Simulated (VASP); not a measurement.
# YTl4P (F-43m) in VASP: a series of runs, part 2 of 2

VASP 6.6.1.

## (3) Single point, PBE

This run uses another cell than the first one, of 28.48 Å³/atom.

INCAR reads:

```
SYSTEM = YTl4P
ALGO = Normal ; EDIFF = 1E-6
ENCUT = 500 ; GGA = PE
GGA_COMPAT = .False. ; ISIF = 2
ISMEAR = 0 ; LASPH = .True.
LCHARG = .True. ; LELF = .True.
LREAL = .False. ; LVHAR = .True.
LWAVE = .False. ; NBANDS = 43
NELM = 120 ; PREC = Accurate
SIGMA = 0.2
```

KPOINTS reads:

```
k-points
0
Gamma
  3 3 3
  0 0 0
```

POSCAR reads:

```
YTl4P
1.0
    0.0000000000      4.4043482296      4.4043482296
    4.4043482296      0.0000000000      4.4043482296
    4.4043482296      4.4043482296      0.0000000000
Y Tl P
1 4 1
Direct
    0.7500000000      0.7500000000      0.7500000000
    0.3748350966      0.3748350966      0.8754947103
    0.8754947103      0.3748350966      0.3748350966
    0.3748350966      0.3748350966      0.3748350966
    0.3748350966      0.8754947103      0.3748350966
    0.0000000000      0.0000000000      0.0000000000
```

Potentials or basis: VASP PAW PBE potentials, release 64 (Y_sv, Tl_d, P).

On the command line:

```sh
> cat potpaw_PBE.64/Y_sv/POTCAR potpaw_PBE.64/Tl_d/POTCAR potpaw_PBE.64/P/POTCAR > POTCAR
> mpirun -np 1 vasp_std > vasp.out
```

OUTCAR:

```text
SYSTEM = YTl4P
   EDIFF = 1E-6
   ENCUT = 500
   GGA = PE
   ISIF = 2
   ISMEAR = 0
   LASPH = .True.
   LREAL = .False.
   NELM = 120
   PREC = Accurate

 ion  position               nearest neighbor table
   1  0.750  0.750  0.750-   2 3.65   3 3.65   5 3.65   4 3.65   4 3.65   4 3.65   3 3.65   5 3.65
                             5 3.65   2 3.65   3 3.65   2 3.65
   2  0.375  0.375  0.875-   3 3.11   4 3.11   5 3.11   5 3.12   3 3.12   4 3.12   1 3.65   1 3.65
                             1 3.65
   3  0.875  0.375  0.375-   2 3.11   4 3.11   5 3.11   5 3.12   2 3.12   4 3.12   1 3.65   1 3.65
                             1 3.65
   4  0.375  0.375  0.375-   2 3.11   3 3.11   5 3.11   3 3.12   5 3.12   2 3.12   1 3.65   1 3.65
                             1 3.65
   5  0.375  0.875  0.375-   2 3.11   3 3.11   4 3.11   3 3.12   2 3.12   4 3.12   1 3.65   1 3.65
                             1 3.65
   6  0.000  0.000  0.000-

  LATTYP: Found a face centered cubic cell.
 ALAT       =     8.8086964592

  Lattice vectors:

 A1 = (   0.0000000000,   4.4043482296,   4.4043482296)
 A2 = (   4.4043482296,   0.0000000000,   4.4043482296)
 A3 = (   4.4043482296,   4.4043482296,   0.0000000000)

Analysis of symmetry for initial positions (statically):
=====================================================================
 Subroutine PRICEL returns:
 Original cell was already a primitive cell.

 Routine SETGRP: Setting up the symmetry group for a
 face centered cubic supercell.

 Subroutine GETGRP returns: Found 24 space group operations
 (whereof 24 operations were pure point group operations)
 out of a pool of 48 trial point group operations.

The static configuration has the point symmetry T_d .

Analysis of symmetry for dynamics (positions and initial velocities):
=====================================================================
 Subroutine PRICEL returns:
 Original cell was already a primitive cell.

 Routine SETGRP: Setting up the symmetry group for a
 face centered cubic supercell.

 Subroutine GETGRP returns: Found 24 space group operations
 (whereof 24 operations were pure point group operations)
 out of a pool of 48 trial point group operations.

The dynamic configuration has the point symmetry T_d .

 Subroutine INISYM returns: Found 24 space group operations
 (whereof 24 operations are pure point group operations),
 and found     1 'primitive' translations

----------------------------------------------------------------------------------------

                                     Primitive cell

  volume of cell :     170.8736

  direct lattice vectors                    reciprocal lattice vectors
     0.000000000  4.404348230  4.404348230    -0.113524175  0.113524175  0.113524175
     4.404348230  0.000000000  4.404348230     0.113524175 -0.113524175  0.113524175
     4.404348230  4.404348230  0.000000000     0.113524175  0.113524175 -0.113524175

  length of vectors
     6.228689000  6.228689000  6.228689000     0.196629639  0.196629639  0.196629639

  position of ions in fractional coordinates (direct lattice)
     0.750000000  0.750000000  0.750000000
     0.374835097  0.374835097  0.875494710
[... 34 lines left out ...]

 Subroutine IBZKPT returns following result:
 ===========================================

 Found      4 irreducible k-points:

 Following reciprocal coordinates:
            Coordinates               Weight
  0.000000  0.000000  0.000000      1.000000
  0.333333  0.000000  0.000000      8.000000
  0.333333  0.333333  0.000000      6.000000
 -0.333333  0.333333  0.000000     12.000000
   k-points           NKPTS =      4   k-points in BZ     NKDIM =      4   number of bands    NBANDS=     43
   number of dos      NEDOS =    301   number of ions     NIONS =      6
   total plane-waves  NPLWV = 110592
   dimension x,y,z NGX =    48 NGY =   48 NGZ =   48
   dimension x,y,z NGXF=    96 NGYF=   96 NGZF=   96
   ions per type =               1   4   1
   NGX,Y,Z   is equivalent  to a cutoff of  12.81, 12.81, 12.81 a.u.
   NGXF,Y,Z  is equivalent  to a cutoff of  25.62, 25.62, 25.62 a.u.
 SYSTEM =  YTl4P
   PREC   = accura    normal or accurate (medium, high low for compatibility)
   ISTART =      0    job   : 0-new  1-cont  2-samecut
   ICHARG =      2    charge: 1-file 2-atom 10-const
   ISPIN  =      1    spin polarized calculation?
   LNONCOLLINEAR =      F non collinear calculations
   LSORBIT =      F    spin-orbit coupling
   LASPH  =      T    aspherical Exc in radial PAW
   ENCUT  =  500.0 eV  36.75 Ry    6.06 a.u.  11.36 11.36 11.36*2*pi/ulx,y,z
   NELM   =    120;   NELMIN=  2; NELMDL= -5     # of ELM steps
   EDIFF  = 0.1E-05   stopping-criterion for ELM
   LREAL  =      F    real-space projection
   EDIFFG = 0.1E-04   stopping-criterion for IOM
   NSW    =      0    number of steps for IOM
   IBRION =     -1    ionic relax: 0-MD 1-quasi-New 2-CG
   NFREE  =      0    steps in history (QN), initial steepest desc. (CG)
   ISIF   =      2    stress and relaxation
   ISYM   =      2    0-nonsym 1-usesym 2-fastsym
   POTIM  = 0.5000    time-step for ionic-motion
   TEBEG  =    0.0;   TEEND  =   0.0 temperature during run
   PSTRESS=    0.0 pullay stress
   NELECT =      68.0000    total number of electrons
   NUPDOWN=      -1.0000    fix difference up-down
   EMIN   =  10.00;   EMAX   =-10.00  energy-range for DOS
   EFERMI =   0.00;   METHOD = LEGACY
   ISMEAR =     0;   SIGMA  =   0.20  broadening in eV -4-tet -1-fermi 0-gaus
   EFERMI_NEDOS =   21; number of points for ismear=-14 and -15
   IALGO  =     38    algorithm
   IMIX   =      4    mixing-type and parameters
     AMIX     =   0.40;   BMIX     =  1.00
     AMIX_MAG =   1.60;   BMIX_MAG =  1.00
  volume/ion in A,a.u.               =      28.48       192.19
  Fermi-wavevector in a.u.,A,eV,Ry     =   1.204165  2.275543 19.728643  1.450014
  Thomas-Fermi vector in A             =   2.339898
   LORBIT       =      0    0 simple, 1 ext, 2 COOP (PROOUT), +10 PAW based schemes
   GGA     = PE    functional components
   LHFCALC =     F    Hartree Fock is set to
   AEXX    =    0.0000 exact exchange contribution
   IVDW    =     0    specifies the selected vdW correction
   LEPSILON=     F    determine dielectric tensor
   LRPA    =     F    only Hartree local field effects (RPA)
 non-spin polarized calculation
 Gauss-broadening in eV      SIGMA  =   0.20
  energy-cutoff  :      500.00
  volume of cell :      170.87
 maximum number of plane-waves:      4336
 NGX is ok and might be reduce to    48
   NGX = 23   NGY = 23   NGZ = 23

 number of electron      67.9999992 magnetization

 Free energy of the ion-electron system (eV)
  ---------------------------------------------------
  ext. energy  EPLUGINS =         0.00000000
  ---------------------------------------------------
  free energy    TOTEN  =       -18.56337586 eV

  energy without entropy =      -18.38866273  energy(sigma->0) =      -18.47601929

 E-fermi :   5.5850     XC(G=0):  -9.9036

 val. band max:        5.5753004140   @ k =  -0.3333   0.3333   0.0000
 cond. band min:       5.5874082223   @ k =   0.3333   0.3333   0.0000
 fundamental gap:      0.0121078083
 Fermi energy:         5.5850137966

 k-point     1 :       0.0000    0.0000    0.0000
  band No.  band energies     occupation
      1     -38.4580      2.00000
      2     -18.3719      2.00000
      3     -18.3719      2.00000
      4     -18.3719      2.00000
      5      -7.0426      2.00000
      6      -6.5598      2.00000
[... 173 lines left out ...]
     42       8.7266      0.00000
     43       8.7585      0.00000

------------------------ aborting loop because EDIFF is reached ----------------------------------------

  FORCE on cell =-STRESS in cart. coord.  units (eV):
  Direction    XX          YY          ZZ          XY          YZ          ZX
  --------------------------------------------------------------------------------------
  -------------------------------------------------------------------------------------
  Total       -0.1439348     -0.1439348     -0.1439348     -0.0000000     -0.0000000     -0.0000000
  in kB       -1.3495890     -1.3495890     -1.3495890     -0.0000000     -0.0000000     -0.0000000
  external PRESSURE =      -1.3495890 kB  Pullay stress =       0.0000000 kB

 VOLUME and BASIS-vectors are now :
 -----------------------------------------------------------------------------
  energy-cutoff  :      500.00
  volume of cell :      170.87
      direct lattice vectors                 reciprocal lattice vectors
     0.000000000  4.404348230  4.404348230    -0.113524175  0.113524175  0.113524175
     4.404348230  0.000000000  4.404348230     0.113524175 -0.113524175  0.113524175
     4.404348230  4.404348230  0.000000000     0.113524175  0.113524175 -0.113524175

 POSITION                                       TOTAL-FORCE (eV/Angst)
 -----------------------------------------------------------------------------------
      6.60652      6.60652      6.60652         0.000000     -0.000000      0.000000
      5.50689      5.50689      3.30181         0.068940      0.068940     -0.068940
      3.30181      5.50689      5.50689        -0.068940      0.068940      0.068940
      3.30181      3.30181      3.30181        -0.068940     -0.068940     -0.068940
      5.50689      3.30181      5.50689         0.068940     -0.068940      0.068940
      0.00000      0.00000      0.00000         0.000000     -0.000000      0.000000
 -----------------------------------------------------------------------------------
    total drift:                               -0.000001     -0.000001     -0.000001

  FREE ENERGIE OF THE ION-ELECTRON SYSTEM (eV)
  ---------------------------------------------------
  free  energy   TOTEN  =       -18.5633758591 eV

  energy  without entropy=      -18.3886627255  energy(sigma->0) =      -18.47601929
```

Run time: 1.7 min. Hardware: 1 thread of Intel Xeon 8259CL, shared host; peak memory 0.34 GiB.

Results:

```yaml
Free_energy: -18.5634 eV
Pressure: -0.1 GPa
Largest_force: 0.119 eV/Å
Band_gap_on_the_k_mesh: zero (bands 34 and 35 overlap by 0.83 eV)
```

Forces in eV/Å, atoms in the order of the input:
```
Y    0.000  0.000  0.000
Tl   0.069  0.069 -0.069
Tl  -0.069  0.069  0.069
Tl  -0.069 -0.069 -0.069
Tl   0.069 -0.069  0.069
P    0.000  0.000  0.000
```

Caveat: the k points lie up to 0.41 Å⁻¹ apart, too coarse for converged energies and pressures of a metal; spin-orbit coupling is left out, which moves the levels of the heavy elements.

## (4) Single point, PBE

This run uses another cell than the first one, of 28.95 Å³/atom.

INCAR reads:

```
  PREC = Accurate
  ENCUT = 500
  EDIFF = 1E-6
  ISMEAR = 0
  SIGMA = 0.2
  LREAL = F
  LASPH = T
  NELM = 120
  ALGO = Normal
  ISIF = 2
  LWAVE = F
  LCHARG = F
  GGA = PE
  NBANDS = 43
  GGA_COMPAT = F
```

KPOINTS reads:

```
regular mesh
0
Gamma
  3 3 3
```

POSCAR reads:

```
YTl4P
1.0
    0.0000000000      4.4285857544      4.4285857544
    4.4285857544      0.0000000000      4.4285857544
    4.4285857544      4.4285857544      0.0000000000
Y Tl P
1 4 1
Direct
    0.0000000000      0.0000000000      0.0000000000
    0.8724943940      0.3758352020      0.3758352020
    0.3758352020      0.3758352020      0.3758352020
    0.3758352020      0.8724943940      0.3758352020
    0.3758352020      0.3758352020      0.8724943940
    0.7500000000      0.7500000000      0.7500000000
```

Potentials or basis: VASP PAW PBE potentials, release 64 (Y_sv, Tl_d, P).

On the command line:

```sh
> cat potpaw_PBE.64/Y_sv/POTCAR potpaw_PBE.64/Tl_d/POTCAR potpaw_PBE.64/P/POTCAR > POTCAR
> mpirun -np 1 vasp_std > vasp.out
```

OUTCAR:

```text
PREC = Accurate
   ENCUT = 500
   EDIFF = 1E-6
   ISMEAR = 0
   LREAL = F
   LASPH = T
   NELM = 120
   ISIF = 2
   GGA = PE

 ion  position               nearest neighbor table
   1  0.000  0.000  0.000-   2 3.67   4 3.67   5 3.67   3 3.67   3 3.67   3 3.67   2 3.67   2 3.67
                             5 3.67   4 3.67   4 3.67   5 3.67
   2  0.872  0.376  0.376-   3 3.11   4 3.11   5 3.11   3 3.15   5 3.15   4 3.15   1 3.67   1 3.67
                             1 3.67
   3  0.376  0.376  0.376-   2 3.11   4 3.11   5 3.11   5 3.15   4 3.15   2 3.15   1 3.67   1 3.67
                             1 3.67
   4  0.376  0.872  0.376-   2 3.11   3 3.11   5 3.11   5 3.15   3 3.15   2 3.15   1 3.67   1 3.67
                             1 3.67
   5  0.376  0.376  0.872-   2 3.11   3 3.11   4 3.11   3 3.15   4 3.15   2 3.15   1 3.67   1 3.67
                             1 3.67
   6  0.750  0.750  0.750-

  LATTYP: Found a face centered cubic cell.
 ALAT       =     8.8571715088

  Lattice vectors:

 A1 = (   0.0000000000,   4.4285857544,   4.4285857544)
 A2 = (   4.4285857544,   0.0000000000,   4.4285857544)
 A3 = (   4.4285857544,   4.4285857544,   0.0000000000)

Analysis of symmetry for initial positions (statically):
=====================================================================
 Subroutine PRICEL returns:
 Original cell was already a primitive cell.

 Routine SETGRP: Setting up the symmetry group for a
 face centered cubic supercell.

 Subroutine GETGRP returns: Found 24 space group operations
 (whereof 24 operations were pure point group operations)
 out of a pool of 48 trial point group operations.

The static configuration has the point symmetry T_d .

Analysis of symmetry for dynamics (positions and initial velocities):
=====================================================================
 Subroutine PRICEL returns:
 Original cell was already a primitive cell.

 Routine SETGRP: Setting up the symmetry group for a
 face centered cubic supercell.

[... 114 lines left out ...]
  Thomas-Fermi vector in A             =   2.333486
   LORBIT       =      0    0 simple, 1 ext, 2 COOP (PROOUT), +10 PAW based schemes
   GGA     = PE    functional components
   LHFCALC =     F    Hartree Fock is set to
   AEXX    =    0.0000 exact exchange contribution
   IVDW    =     0    specifies the selected vdW correction
   LEPSILON=     F    determine dielectric tensor
   LRPA    =     F    only Hartree local field effects (RPA)
 non-spin polarized calculation
 Gauss-broadening in eV      SIGMA  =   0.20
  energy-cutoff  :      500.00
  volume of cell :      173.71
 maximum number of plane-waves:      4477
 NGX is ok and might be reduce to    48
   NGX = 23   NGY = 23   NGZ = 23

 number of electron      67.9999997 magnetization

 Free energy of the ion-electron system (eV)
  ---------------------------------------------------
  ext. energy  EPLUGINS =         0.00000000
  ---------------------------------------------------
  free energy    TOTEN  =       -18.55819684 eV

  energy without entropy =      -18.38101183  energy(sigma->0) =      -18.46960433

 E-fermi :   5.4363     XC(G=0):  -9.8275

 val. band max:        5.4291875755   @ k =  -0.3333   0.3333   0.0000
 cond. band min:       5.4428606343   @ k =   0.3333   0.3333   0.0000
 fundamental gap:      0.0136730588
 Fermi energy:         5.4363381186

 k-point     1 :       0.0000    0.0000    0.0000
  band No.  band energies     occupation
      1     -38.6622      2.00000
      2     -18.5717      2.00000
      3     -18.5717      2.00000
      4     -18.5717      2.00000
      5      -7.1200      2.00000
      6      -6.6610      2.00000
[... 173 lines left out ...]
     42       8.5113      0.00000
     43       8.5608      0.00000

------------------------ aborting loop because EDIFF is reached ----------------------------------------

  FORCE on cell =-STRESS in cart. coord.  units (eV):
  Direction    XX          YY          ZZ          XY          YZ          ZX
  --------------------------------------------------------------------------------------
  -------------------------------------------------------------------------------------
  Total       -0.7979417     -0.7979417     -0.7979417      0.0000000     -0.0000000     -0.0000000
  in kB       -7.3596402     -7.3596402     -7.3596402      0.0000000     -0.0000000     -0.0000000
  external PRESSURE =      -7.3596402 kB  Pullay stress =       0.0000000 kB

 VOLUME and BASIS-vectors are now :
 -----------------------------------------------------------------------------
  energy-cutoff  :      500.00
  volume of cell :      173.71
      direct lattice vectors                 reciprocal lattice vectors
     0.000000000  4.428585754  4.428585754    -0.112902861  0.112902861  0.112902861
     4.428585754  0.000000000  4.428585754     0.112902861 -0.112902861  0.112902861
     4.428585754  4.428585754  0.000000000     0.112902861  0.112902861 -0.112902861

 POSITION                                       TOTAL-FORCE (eV/Angst)
 -----------------------------------------------------------------------------------
      0.00000      0.00000      0.00000        -0.000000     -0.000000     -0.000000
      3.32884      5.52833      5.52833        -0.027840      0.027840      0.027840
      3.32884      3.32884      3.32884        -0.027840     -0.027840     -0.027840
      5.52833      3.32884      5.52833         0.027840     -0.027840      0.027840
      5.52833      5.52833      3.32884         0.027840      0.027840     -0.027840
      6.64288      6.64288      6.64288        -0.000000     -0.000000      0.000000
 -----------------------------------------------------------------------------------
    total drift:                               -0.000000     -0.000000     -0.000000

  FREE ENERGIE OF THE ION-ELECTRON SYSTEM (eV)
  ---------------------------------------------------
  free  energy   TOTEN  =       -18.5581968354 eV

  energy  without entropy=      -18.3810118290  energy(sigma->0) =      -18.46960433
```

OSZICAR:

```text
N       E                     dE             d eps       ncg     rms          rms(c)
DAV:   1     0.374296015368E+03    0.37430E+03   -0.34464E+04   344   0.144E+03
DAV:   2    -0.534766330206E+01   -0.37964E+03   -0.37182E+03   372   0.333E+02
DAV:   3    -0.200841110285E+02   -0.14736E+02   -0.14489E+02   461   0.498E+01
DAV:   4    -0.205266708026E+02   -0.44256E+00   -0.43765E+00   536   0.663E+00
DAV:   5    -0.205295808967E+02   -0.29101E-02   -0.29091E-02   397   0.595E-01    0.141E+01
DAV:   6    -0.189270351795E+02    0.16025E+01   -0.74352E+00   414   0.696E+00    0.131E+01
DAV:   7    -0.185910314673E+02    0.33600E+00   -0.16334E+00   424   0.280E+00    0.911E+00
DAV:   8    -0.185814151262E+02    0.96163E-02   -0.55948E-01   390   0.249E+00    0.180E+00
DAV:   9    -0.185689430381E+02    0.12472E-01   -0.25194E-01   390   0.111E+00    0.102E+00
DAV:  10    -0.185582381122E+02    0.10705E-01   -0.38543E-02   401   0.439E-01    0.298E-01
DAV:  11    -0.185581711674E+02    0.66945E-04   -0.22331E-03   392   0.214E-01    0.190E-01
DAV:  12    -0.185582004556E+02   -0.29288E-04   -0.19105E-04   407   0.602E-02    0.270E-02
DAV:  13    -0.185581955076E+02    0.49480E-05   -0.26482E-05   391   0.245E-02    0.746E-03
DAV:  14    -0.185581968022E+02   -0.12946E-05   -0.40194E-06   341   0.596E-03    0.411E-03
DAV:  15    -0.185581968354E+02   -0.33167E-07   -0.76725E-07   244   0.291E-03
   1 F= -.18558197E+02 E0= -.18469604E+02  d E =-.177185E+00
```

stdout:

```text
POSCAR found type information on POSCAR Y TlP
 POSCAR found :  3 types and       6 ions
 scaLAPACK will be used
 LDA part: xc-table for (Slater+PW92), standard interpolation
 POSCAR, INCAR and KPOINTS ok, starting setup
 FFT: planning ... GRIDC
 FFT: planning ... GRID_SOFT
 FFT: planning ... GRID
 WAVECAR not read
 entering main loop
```

It took 93 s on 1 thread of Intel Xeon 8259CL, shared host; peak memory 0.34 GiB.

What came out:

```yaml
Free_energy: -18.5582 eV
Pressure: -0.7 GPa
Largest_force: 0.048 eV/Å
Band_gap_on_the_k_mesh: zero (bands 34 and 35 overlap by 0.81 eV)
```

Forces in eV/Å, atoms in the order of the input:
```
Y    0.000  0.000  0.000
Tl  -0.028  0.028  0.028
Tl  -0.028 -0.028 -0.028
Tl   0.028 -0.028  0.028
Tl   0.028  0.028 -0.028
P    0.000  0.000  0.000
```

Levels at points of the mesh, in eV from the Fermi level:
| k point | band 31 | band 32 | band 33 | band 34 | band 35 | band 36 | band 37 | band 38 |
| --- | --- | --- | --- | --- | --- | --- | --- | --- |
| (0.00, 0.00, 0.00) | -2.33 | -2.33 | -2.33 | -0.81 | -0.81 | 0.21 | 0.21 | 0.21 |

Caveat: the k points lie up to 0.41 Å⁻¹ apart, too coarse for converged energies and pressures of a metal; spin-orbit coupling is left out, which moves the levels of the heavy elements.

## (5) Summary

```tsv
cell	gap on the mesh (eV)	pressure (GPa)	largest force (eV/Å)
a = 6.218 Å, angles 60.0°, 6 atoms, atomic positions A	none	0.1	0.13
a = 6.229 Å, angles 60.0°, 6 atoms, atomic positions B	none	-0.1	0.12
a = 6.263 Å, angles 60.0°, 6 atoms, atomic positions C	none	-0.7	0.05
```

Alike in all rows: task single point; level PBE; potentials or basis VASP PAW PBE potentials, release 64 (Y_sv, Tl_d, P); no spin polarisation; k mesh 3 × 3 × 3; cutoff (eV) 500; smearing gaussian 0.2 eV.

Caveats: all runs use coarse meshes; spin-orbit coupling is left out, which moves the levels of the heavy elements.

Absolute energies hang on the potentials; compare differences alone.

The gap in the log of VASP goes by the Fermi energy; the results here count the filled bands.